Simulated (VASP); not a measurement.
A run of VASP 6.6.1:

File INCAR:

```
PREC = Accurate
ENCUT = 520
EDIFF = 1E-6
ISMEAR = 0
SIGMA = 0.1
LREAL = False
LASPH = True
NELM = 80
ALGO = Normal
ISIF = 2
LWAVE = False
LCHARG = False
GGA = PE
NBANDS = 30
```

File KPOINTS:

```
Automatic mesh
0
Gamma
  3 3 6
```

Contents of POSCAR:

```
In3P
1.0
    6.3484033078      0.0000000000      0.0000000000
   -3.1742016539      5.4978785381      0.0000000000
    0.0000000000      0.0000000000      2.8711750164
In P
3 1
Direct
    0.5000000000      0.0000000000      0.0000000000
    0.0000000000      0.5000000000      0.0000000000
    0.5000000000      0.5000000000      0.0000000000
    0.0000000000      0.0000000000      0.5000000000
```

Potentials or basis: VASP PAW PBE potentials, release 64 (In_d, P).

The run is started by

```sh
$ cat potpaw_PBE.64/In_d/POTCAR potpaw_PBE.64/P/POTCAR > POTCAR
$ mpirun -np 1 vasp_std > vasp.out
```

Hardware: 1 thread of Intel(R) Xeon(R) 6975P-C (Granite Rapids), on a shared host.

Problem. How long does it take, and how much memory?

Solution. Wall time 13 s on 1 thread of Intel(R) Xeon(R) 6975P-C (Granite Rapids) (shared host), peak memory 0.22 GiB. Counts: scf iterations 12, k points 12.
